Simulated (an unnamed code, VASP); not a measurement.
**Cs2Ge3: VASP beside the unnamed code**

Contents of INCAR:

```
  ALGO = Normal
  EDIFF = 1E-6
  EDIFFG = -0.04
  ENCUT = 600
  GGA = PE
  IBRION = 2
  ISIF = 3
  ISMEAR = 0
  LASPH = T
  LCHARG = F
  LREAL = F
  LWAVE = F
  NELM = 80
  NSW = 90
  PREC = Accurate
  SIGMA = 0.1
```

Contents of KPOINTS:

```
k-points
0
Gamma
  4 4 4
```

Contents of POSCAR:

```
Cs2Ge3
1.0
    4.6460870400      0.0000000000      0.0000000000
    0.0000000000      4.6460870400      0.0000000000
    0.0000000000      0.0000000000      6.8431232800
Cs Ge
2 3
Direct
    0.0000000000      0.0000000000      0.7211286400
    0.5000000000      0.5000000000      0.2898103300
    0.5000000000      0.0000000000      0.9934612500
    0.0000000000      0.5000000000      0.9934612500
    0.0000000000      0.0000000000      0.2721384500
```

Input for the unnamed code:

```yaml
crystal:
  lattice:
    - [4.64608704, 0.0, 0.0]
    - [0.0, 4.64608704, 0.0]
    - [0.0, 0.0, 6.84312328]
  atoms:
    - { symbol: Cs, position: [0.0, 0.0, 0.72112864] }
    - { symbol: Cs, position: [0.5, 0.5, 0.28981033] }
    - { symbol: Ge, position: [0.5, 0.0, 0.99346125] }
    - { symbol: Ge, position: [0.0, 0.5, 0.99346125] }
    - { symbol: Ge, position: [0.0, 0.0, 0.27213845] }
basis:
  ecutwfc: 420
kpoints:
  mp_grid: { grid: [4, 4, 4] }
hamiltonian:
  xc: pbe
scf:
  occupations: { method: gaussian, width: 0.1 }
  lower_state_search: "off"
output:
  forces: true
  stress: true
  eigenvalues: true
relax:
  adjacent_minimum: "off"
  f_tol: 0.04
  max_steps: 70
  cell: { stress_tol: 0.4 }
```

Change from the starting cell: species swapped into the Cu3Te2 type (P4mm, No. 99).

Alike in both runs: task relaxation of cell and atoms; functional PBE; k mesh 4 × 4 × 4; occupations gaussian, width 0.1 eV; no spin polarisation.

|  | VASP | unnamed code |
| --- | --- | --- |
| version | VASP 6.6.1 | unnamed code |
| potentials or method | VASP PAW PBE potentials, release 64 (Cs_sv, Ge_d), cutoff 600 eV | scalar-relativistic, plane waves, PAW |
| valence electrons in the cell | 60 | 60 |

The unnamed code gave:

```
gap on the k mesh at the Fermi level, each at its own relaxed structure (eV) : none
relaxed volume (Å³/atom)                                                     : 42.34
relaxed cell length with the largest relative difference (Å)                 : 11.279
```

**Question.** What did VASP give for the same quantities?

**Answer.** gap on the k mesh at the Fermi level, each at its own relaxed structure (eV): none; relaxed volume (Å³/atom): 39.41; relaxed cell length with the largest relative difference (Å): 10.341.

A gap of «none» marks a metal or a gap that the smearing closes. One of these differences is far larger than is usual between the two programs; its cause wasn't traced.

Neither program's run includes spin-orbit coupling. Noted on VASP's run: the volume moved by over 15 %.

Run times:

|  | VASP | unnamed code |
| --- | --- | --- |
| wall time | not given | 157 s |
| run on | 1 core | 1 thread |
| processor | Intel Xeon 8259CL | Intel Xeon Platinum 8488C (Sapphire Rapids) |
| launch command | `mpirun -np 1 vasp_std > vasp.out` | `dft run input.yaml --threads 1 --pin off --max-ram 2560MiB --backend cpu --events-out ev --progress --plain --runs-dir out` |

Each time is that of a single run on a shared host, so it is rough. The unnamed code's time covers its whole relaxation, of 21 steps. The unnamed code was a development build.
